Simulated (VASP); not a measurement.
# LaI2 in VASP: a series of runs

The runs below take LaI2 through single point, with r2SCAN.

All numbers are computed with VASP 6.6.1; they aren't measurements. Logs are shortened: lines on timing, memory, paths and dates and some standing lists are left out, and cuts for length are marked.

## Step 1: The cell of the first run

The cell holds a slab with vacuum, 3 atoms: a = 4.212 Å, b = 4.212 Å, c = 20.162 Å, α = 90.00°, β = 90.00°, γ = 120.00°.

## Step 2: Single point, r2SCAN (plane stretched by 0.97)

Contents of POSCAR:

```
LaI2
1.0
    4.2121357767      0.0000000000      0.0000000000
   -2.1060678884      3.6478165868      0.0000000000
    0.0000000000      0.0000000000     20.1621000000
La I
1 2
Direct
    0.0000000000      0.0000000000      0.5000000000
    0.3333333333      0.6666666667      0.6032160927
    0.3333333333      0.6666666667      0.3967839073
```

Contents of INCAR.step1:

```
SYSTEM = LaI2
PREC     = Accurate       ! precision mode
ENCUT    = 440            ! plane-wave cutoff, eV
ISMEAR   = -1             ! smearing method
SIGMA    = 0.03           ! smearing width, eV
LREAL    = .False.        ! projectors in reciprocal space
LASPH    = .True.         ! aspherical terms in the spheres
NELM     = 200            ! most SCF steps
LDIPOL   = .True.       
IDIPOL   = 3            
DIPOL    = 0.5 0.5 0.500
NBANDS   = 20             ! bands
GGA      = PE             ! functional
ALGO     = Normal         ! electronic algorithm
EDIFF    = 1E-5           ! SCF threshold, eV
LWAVE    = .True.         ! write WAVECAR
LCHARG   = .False.        ! write CHGCAR
GGA_COMPAT= .False.      
LMAXMIX  = 6              ! l up to which the mixer works
NELMDL   = -8
```

Contents of INCAR.step2:

```
SYSTEM = LaI2
PREC     = Accurate       ! precision mode
ENCUT    = 440            ! plane-wave cutoff, eV
EDIFF    = 1E-6           ! SCF threshold, eV
ISMEAR   = -1             ! smearing method
SIGMA    = 0.03           ! smearing width, eV
LREAL    = .False.        ! projectors in reciprocal space
LASPH    = .True.         ! aspherical terms in the spheres
NELM     = 200            ! most SCF steps
ALGO     = Normal         ! electronic algorithm
ISIF     = 2              ! what is computed and relaxed
LWAVE    = .False.        ! write WAVECAR
LCHARG   = .False.        ! write CHGCAR
LDIPOL   = .True.       
IDIPOL   = 3            
DIPOL    = 0.5 0.5 0.500
METAGGA  = R2SCAN         ! meta-GGA
LMIXTAU  = .True.       
NBANDS   = 20             ! bands
ISTART   = 1            
GGA_COMPAT= .False.      
LMAXMIX  = 6              ! l up to which the mixer works
```

Contents of KPOINTS:

```
regular mesh
0
Gamma
  12 12 1
  0 0 0
```

Potentials or basis: VASP PAW PBE potentials, release 64 (La, I).

The run is started by

```bash
$ cat potpaw_PBE.64/La/POTCAR potpaw_PBE.64/I/POTCAR > POTCAR
$ cp INCAR.step1 INCAR
$ mpirun -np 1 vasp_std > vasp.out
$ cp INCAR.step2 INCAR
$ mpirun -np 1 vasp_std > vasp.out
```

OUTCAR:

```text
SYSTEM = LaI2
   PREC = Accurate
   ENCUT = 440
   EDIFF = 1E-6
   ISMEAR = -1
   LREAL = .False.
   LASPH = .True.
   NELM = 200
   ISIF = 2
   METAGGA = R2SCAN
   ISTART = 1

 ion  position               nearest neighbor table
   1  0.000  0.000  0.500-   2 3.20   3 3.20   2 3.20   3 3.20   2 3.20   3 3.20
   2  0.333  0.667  0.603-   1 3.20   1 3.20   1 3.20
   3  0.333  0.667  0.397-   1 3.20   1 3.20   1 3.20

  LATTYP: Found a hexagonal cell.
 ALAT       =     4.2121357767
 C/A-ratio  =     4.7866690603

  Lattice vectors:

 A1 = (   4.2121357767,   0.0000000000,   0.0000000000)
 A2 = (  -2.1060678884,   3.6478165868,   0.0000000000)
 A3 = (   0.0000000000,   0.0000000000,  20.1621000000)

Analysis of symmetry for initial positions (statically):
=====================================================================
 Subroutine PRICEL returns:
 Original cell was already a primitive cell.

 Routine SETGRP: Setting up the symmetry group for a
 hexagonal supercell.

 Subroutine GETGRP returns: Found 12 space group operations
 (whereof 12 operations were pure point group operations)
 out of a pool of 24 trial point group operations.

The static configuration has the point symmetry D_3h.

Analysis of symmetry for dynamics (positions and initial velocities):
=====================================================================
 Subroutine PRICEL returns:
 Original cell was already a primitive cell.

 Routine SETGRP: Setting up the symmetry group for a
 hexagonal supercell.

 Subroutine GETGRP returns: Found 12 space group operations
 (whereof 12 operations were pure point group operations)
 out of a pool of 24 trial point group operations.

The dynamic configuration has the point symmetry D_3h.

 Subroutine INISYM returns: Found 12 space group operations
 (whereof 12 operations are pure point group operations),
 and found     1 'primitive' translations

----------------------------------------------------------------------------------------

                                     Primitive cell

  volume of cell :     309.7927

  direct lattice vectors                    reciprocal lattice vectors
     4.212135777  0.000000000  0.000000000     0.237409251  0.137068295  0.000000000
    -2.106067888  3.647816587  0.000000000     0.000000000  0.274136590  0.000000000
     0.000000000  0.000000000 20.162100000     0.000000000  0.000000000  0.049598008

  length of vectors
     4.212135777  4.212135777 20.162100000     0.274136590  0.274136590  0.049598008

  position of ions in fractional coordinates (direct lattice)
     0.000000000  0.000000000  0.500000000
     0.333333333  0.666666667  0.603216093
     0.333333333  0.666666667  0.396783907

  ion indices of the primitive-cell ions
   primitive index   ion index
                 1           1
                 2           2
                 3           3

----------------------------------------------------------------------------------------

 KPOINTS: regular mesh

Automatic generation of k-mesh.
 Grid dimensions read from file:
 generate k-points for:   12   12    1

 Generating k-lattice:

  Cartesian coordinates                     Fractional coordinates (reciprocal lattice)
     0.019784104  0.011422358  0.000000000     0.083333333  0.000000000  0.000000000
     0.000000000  0.022844716  0.000000000     0.000000000  0.083333333  0.000000000
     0.000000000  0.000000000  0.049598008     0.000000000  0.000000000  1.000000000

  Length of vectors
     0.022844716  0.022844716  0.049598008

  Shift w.r.t. Gamma in fractional coordinates (k-lattice)
     0.000000000  0.000000000  0.000000000

 Subroutine IBZKPT returns following result:
 ===========================================

 Found     19 irreducible k-points:

 Following reciprocal coordinates:
            Coordinates               Weight
  0.000000  0.000000  0.000000      1.000000
  0.083333  0.000000  0.000000      6.000000
  0.166667  0.000000  0.000000      6.000000
  0.250000 -0.000000  0.000000      6.000000
  0.333333 -0.000000  0.000000      6.000000
  0.416667  0.000000  0.000000      6.000000
[... 11 lines left out ...]
  0.333333  0.250000  0.000000     12.000000
  0.333333  0.333333  0.000000      2.000000
   k-points           NKPTS =     19   k-points in BZ     NKDIM =     19   number of bands    NBANDS=     20
   number of dos      NEDOS =    301   number of ions     NIONS =      3
   total plane-waves  NPLWV = 126000
   dimension x,y,z NGX =    30 NGY =   30 NGZ =  140
   dimension x,y,z NGXF=    60 NGYF=   60 NGZF=  280
   ions per type =               1   2
   NGX,Y,Z   is equivalent  to a cutoff of  11.84, 11.84, 11.54 a.u.
   NGXF,Y,Z  is equivalent  to a cutoff of  23.68, 23.68, 23.09 a.u.
 SYSTEM =  LaI2
   PREC   = accura    normal or accurate (medium, high low for compatibility)
   ISTART =      1    job   : 0-new  1-cont  2-samecut
   ICHARG =      0    charge: 1-file 2-atom 10-const
   ISPIN  =      1    spin polarized calculation?
   LNONCOLLINEAR =      F non collinear calculations
   LSORBIT =      F    spin-orbit coupling
   LASPH  =      T    aspherical Exc in radial PAW
   ENCUT  =  440.0 eV  32.34 Ry    5.69 a.u.   7.20  7.20 34.48*2*pi/ulx,y,z
   NELM   =    200;   NELMIN=  2; NELMDL=  0     # of ELM steps
   EDIFF  = 0.1E-05   stopping-criterion for ELM
   LREAL  =      F    real-space projection
   EDIFFG = 0.1E-04   stopping-criterion for IOM
   NSW    =      0    number of steps for IOM
   IBRION =     -1    ionic relax: 0-MD 1-quasi-New 2-CG
   NFREE  =      0    steps in history (QN), initial steepest desc. (CG)
   ISIF   =      2    stress and relaxation
   ISYM   =      2    0-nonsym 1-usesym 2-fastsym
   POTIM  = 0.5000    time-step for ionic-motion
   TEBEG  =    0.0;   TEEND  =   0.0 temperature during run
   PSTRESS=    0.0 pullay stress
   NELECT =      25.0000    total number of electrons
   NUPDOWN=      -1.0000    fix difference up-down
   EMIN   =  10.00;   EMAX   =-10.00  energy-range for DOS
   EFERMI =   0.00;   METHOD = LEGACY
   ISMEAR =    -1;   SIGMA  =   0.03  broadening in eV -4-tet -1-fermi 0-gaus
   EFERMI_NEDOS =   21; number of points for ismear=-14 and -15
   IALGO  =     38    algorithm
   IMIX   =      4    mixing-type and parameters
     AMIX     =   0.40;   BMIX     =  1.00
     AMIX_MAG =   1.60;   BMIX_MAG =  1.00
  volume/ion in A,a.u.               =     103.26       696.86
  Fermi-wavevector in a.u.,A,eV,Ry     =   0.707453  1.336893  6.809583  0.500490
  Thomas-Fermi vector in A             =   1.793506
   LORBIT       =      0    0 simple, 1 ext, 2 COOP (PROOUT), +10 PAW based schemes
   METAGGA = R2SCAN    functional components
   LHFCALC =     F    Hartree Fock is set to
   AEXX    =    0.0000 exact exchange contribution
   IVDW    =     0    specifies the selected vdW correction
   LEPSILON=     F    determine dielectric tensor
   LRPA    =     F    only Hartree local field effects (RPA)
 non-spin polarized calculation
  energy-cutoff  :      440.00
  volume of cell :      309.79
 maximum number of plane-waves:      6531
 NGX is ok and might be reduce to    30
   NGX = 15   NGY = 15   NGZ = 69

 dipolmoment           0.000000      0.000000      0.000000 electrons x Angstroem

 number of electron      25.0000003 magnetization

 dipolmoment           0.000000      0.000000     -0.000000 electrons x Angstroem

 Free energy of the ion-electron system (eV)
  ---------------------------------------------------
  ext. energy  EPLUGINS =         0.00000000
  ---------------------------------------------------
  free energy    TOTEN  =       -83.53145135 eV

  energy without entropy =      -83.51779506  energy(sigma->0) =      -83.52462320

 E-fermi :  -0.1283     XC(G=0):  -3.6589

 val. band max:       -0.1580986687   @ k =   0.2500   0.1667   0.0000
 cond. band min:      -0.0824781860   @ k =   0.1667   0.0833   0.0000
 fundamental gap:      0.0756204827
 Fermi energy:        -0.1283387806

 k-point     1 :       0.0000    0.0000    0.0000
  band No.  band energies     occupation
      1     -34.8383      2.00000
      2     -18.5199      2.00000
      3     -17.9649      2.00000
      4     -17.9649      2.00000
      5     -14.7888      2.00000
      6     -14.1205      2.00000
[... 12 lines left out ...]
     19       1.5752      0.00000
     20       1.7552      0.00000

 k-point     2 :       0.0833    0.0000    0.0000
  band No.  band energies     occupation
      1     -34.8356      2.00000
      2     -18.5011      2.00000
      3     -18.0119      2.00000
      4     -17.9722      2.00000
      5     -14.7393      2.00000
      6     -14.1313      2.00000
[... 12 lines left out ...]
     19       1.5902      0.00000
     20       1.7297      0.00000

 k-point     3 :       0.1667    0.0000    0.0000
  band No.  band energies     occupation
      1     -34.8285      2.00000
      2     -18.4489      2.00000
      3     -18.1343      2.00000
      4     -17.9918      2.00000
      5     -14.6083      2.00000
      6     -14.1620      2.00000
[... 12 lines left out ...]
     19       1.5914      0.00000
     20       1.7175      0.00000

 k-point     4 :       0.2500   -0.0000    0.0000
  band No.  band energies     occupation
      1     -34.8187      2.00000
      2     -18.3751      2.00000
      3     -18.2897      2.00000
      4     -18.0185      2.00000
      5     -14.4370      2.00000
      6     -14.2072      2.00000
[... 12 lines left out ...]
     19       1.5926      0.00000
     20       1.7247      0.00000

 k-point     5 :       0.3333   -0.0000    0.0000
  band No.  band energies     occupation
      1     -34.8089      2.00000
      2     -18.4342      2.00000
      3     -18.2983      2.00000
      4     -18.0448      2.00000
      5     -14.2715      2.00000
      6     -14.2565      2.00000
[... 12 lines left out ...]
     19       1.6003      0.00000
     20       1.7389      0.00000
[... 238 lines left out ...]
      6     -14.0634      2.00000
[... 12 lines left out ...]
     19       1.6483      0.00000
     20       1.7896      0.00000

 k-point    17 :       0.2500    0.2500    0.0000
  band No.  band energies     occupation
      1     -34.7991      2.00000
      2     -18.4809      2.00000
      3     -18.2190      2.00000
      4     -18.1744      2.00000
      5     -14.3050      2.00000
      6     -14.0993      2.00000
[... 12 lines left out ...]
     19       1.6519      0.00000
     20       1.7978      0.00000

 k-point    18 :       0.3333    0.2500    0.0000
  band No.  band energies     occupation
      1     -34.7955      2.00000
      2     -18.4973      2.00000
      3     -18.2204      2.00000
      4     -18.1891      2.00000
      5     -14.3237      2.00000
      6     -14.0370      2.00000
[... 12 lines left out ...]
     19       1.6642      0.00000
     20       1.8164      0.00000

 k-point    19 :       0.3333    0.3333    0.0000
  band No.  band energies     occupation
      1     -34.7942      2.00000
      2     -18.4833      2.00000
      3     -18.2589      2.00000
      4     -18.1782      2.00000
      5     -14.3300      2.00000
      6     -14.0130      2.00000
[... 12 lines left out ...]
     19       1.6734      0.00000
     20       1.8335      0.00000

------------------------ aborting loop because EDIFF is reached ----------------------------------------

 vacuum level on the upper side and lower side of the slab       (xc-potential included)         0.021         0.021

  FORCE on cell =-STRESS in cart. coord.  units (eV):
  Direction    XX          YY          ZZ          XY          YZ          ZX
  --------------------------------------------------------------------------------------
  -------------------------------------------------------------------------------------
  Total        1.7879074      1.7879074      1.2834912     -0.0000000      0.0000000      0.0000000
  in kB        9.2466511      9.2466511      6.6379255     -0.0000000      0.0000000      0.0000000
  external PRESSURE =       8.3770759 kB  Pullay stress =       0.0000000 kB

 VOLUME and BASIS-vectors are now :
 -----------------------------------------------------------------------------
  energy-cutoff  :      440.00
  volume of cell :      309.79
      direct lattice vectors                 reciprocal lattice vectors
     4.212135777  0.000000000  0.000000000     0.237409251  0.137068295  0.000000000
    -2.106067888  3.647816587  0.000000000     0.000000000  0.274136590  0.000000000
     0.000000000  0.000000000 20.162100000     0.000000000  0.000000000  0.049598008

 POSITION                                       TOTAL-FORCE (eV/Angst)
 -----------------------------------------------------------------------------------
      0.00000      0.00000     10.08105         0.000000     -0.000000      0.000000
     -0.00000      2.43188     12.16210        -0.000000      0.000000      0.309584
     -0.00000      2.43188      8.00000        -0.000000      0.000000     -0.309584
 -----------------------------------------------------------------------------------
    total drift:                                0.000000     -0.000000      0.000000

  FREE ENERGIE OF THE ION-ELECTRON SYSTEM (eV)
  ---------------------------------------------------
  free  energy   TOTEN  =       -83.5314513463 eV

  energy  without entropy=      -83.5177950568  energy(sigma->0) =      -83.52462320

 vacuum level on the upper side and lower side of the slab         3.837         3.837
```

Run time: 19 min. Hardware: 1 thread of Intel Xeon 8259CL, shared host; peak memory 0.45 GiB.

What came out:

```yaml
Free_energy: -83.5315 eV
Largest_force: 0.310 eV/Å
Band_gap_on_the_k_mesh: zero (an odd number of electrons rules out a gap without spin polarisation)
```

Forces on the atoms (eV/Å):
```
La   0.000  0.000  0.000
I    0.000  0.000  0.310
I    0.000  0.000 -0.310
```

Levels at points of the mesh, in eV from the Fermi level:
```tsv
k point	band 8	band 9	band 10	band 11	band 12	band 13	band 14	band 15	band 16	band 17
(0.00, 0.00, 0.00)	-3.73	-3.35	-3.35	-3.24	-3.24	0.32	1.09	1.48	1.48	1.69
(0.50, 0.00, 0.00)	-4.95	-4.45	-3.96	-3.80	-3.37	-0.16	1.35	1.46	1.51	1.74
```

Caveat: the cell differs from its parent crystal (plane stretched by 0.97); the PAW data sets were made with another functional, which shifts forces and pressure a little; spin-orbit coupling is left out, which moves the levels of the heavy elements; an odd number of electrons without spin polarisation forces a metal; a magnetic or distorted state may lie lower.

## Step 3: Single point, r2SCAN

This run uses another cell than the first one.

Contents of POSCAR:

```
LaI2
1.0
    4.3424080172      0.0000000000      0.0000000000
   -2.1712040086      3.7606356565      0.0000000000
    0.0000000000      0.0000000000     32.6576000040
La I
1 2
Direct
    0.0000000000      0.0000000000      0.3368281808
    0.3333333333      0.6666666667      0.4005515770
    0.3333333333      0.6666666667      0.2731047847
```

Contents of INCAR.step1:

```
ALGO     = Normal         # electronic algorithm
DIPOL    = 0.5 0.5 0.337
EDIFF    = 1E-5           # SCF threshold, eV
ENCUT    = 440            # plane-wave cutoff, eV
GGA      = PE             # functional
GGA_COMPAT= False        
IDIPOL   = 3            
ISMEAR   = -1             # smearing method
LASPH    = True           # aspherical terms in the spheres
LCHARG   = False          # write CHGCAR
LDIPOL   = True         
LMAXMIX  = 6              # l up to which the mixer works
LREAL    = False          # projectors in reciprocal space
LWAVE    = True           # write WAVECAR
NBANDS   = 20             # bands
NELM     = 200            # most SCF steps
NELMDL   = -8           
PREC     = Accurate       # precision mode
SIGMA    = 0.03           # smearing width, eV
```

Contents of INCAR.step2:

```
ALGO     = Normal         # electronic algorithm
DIPOL    = 0.5 0.5 0.337
EDIFF    = 1E-6           # SCF threshold, eV
ENCUT    = 440            # plane-wave cutoff, eV
GGA_COMPAT= False        
IDIPOL   = 3            
ISIF     = 2              # what is computed and relaxed
ISMEAR   = -1             # smearing method
ISTART   = 1            
LASPH    = True           # aspherical terms in the spheres
LCHARG   = False          # write CHGCAR
LDIPOL   = True         
LMAXMIX  = 6              # l up to which the mixer works
LMIXTAU  = True         
LREAL    = False          # projectors in reciprocal space
LWAVE    = False          # write WAVECAR
METAGGA  = R2SCAN         # meta-GGA
NBANDS   = 20             # bands
NELM     = 200            # most SCF steps
PREC     = Accurate       # precision mode
SIGMA    = 0.03           # smearing width, eV
```

Contents of KPOINTS:

```
k-points
0
Gamma
  9 9 1
```

Potentials or basis: VASP PAW PBE potentials, release 64 (La, I).

The run is started by

```bash
$ cat potpaw_PBE.64/La/POTCAR potpaw_PBE.64/I/POTCAR > POTCAR
$ cp INCAR.step1 INCAR
$ mpirun -np 1 vasp_std > vasp.out
$ cp INCAR.step2 INCAR
$ mpirun -np 1 vasp_std > vasp.out
```

Run time: 46 min. Hardware: 1 thread of Intel Xeon 8259CL, shared host; peak memory 0.59 GiB.

The run converged. Its results:

* Free energy: -83.5853 eV
* Band gap on the k mesh: zero (an odd number of electrons rules out a gap without spin polarisation)

Forces on the atoms (eV/Å):
```
La   0.000  0.000  0.000
I    0.000  0.000 -0.002
I    0.000  0.000  0.002
```

Levels at points of the mesh, in eV from the Fermi level:
| k point | band 9 | band 10 | band 11 | band 12 | band 13 | band 14 | band 15 | band 16 |
| --- | --- | --- | --- | --- | --- | --- | --- | --- |
| (0.00, 0.00, 0.00) | -3.49 | -3.49 | -3.37 | -3.37 | 0.38 | 0.97 | 1.30 | 1.30 |

Caveat: the PAW data sets were made with another functional, which shifts forces and pressure a little; spin-orbit coupling is left out, which moves the levels of the heavy elements; an odd number of electrons without spin polarisation forces a metal; a magnetic or distorted state may lie lower.

[end of part 1 of 2]

The gap in the log of VASP goes by the Fermi energy; the results here count the filled bands.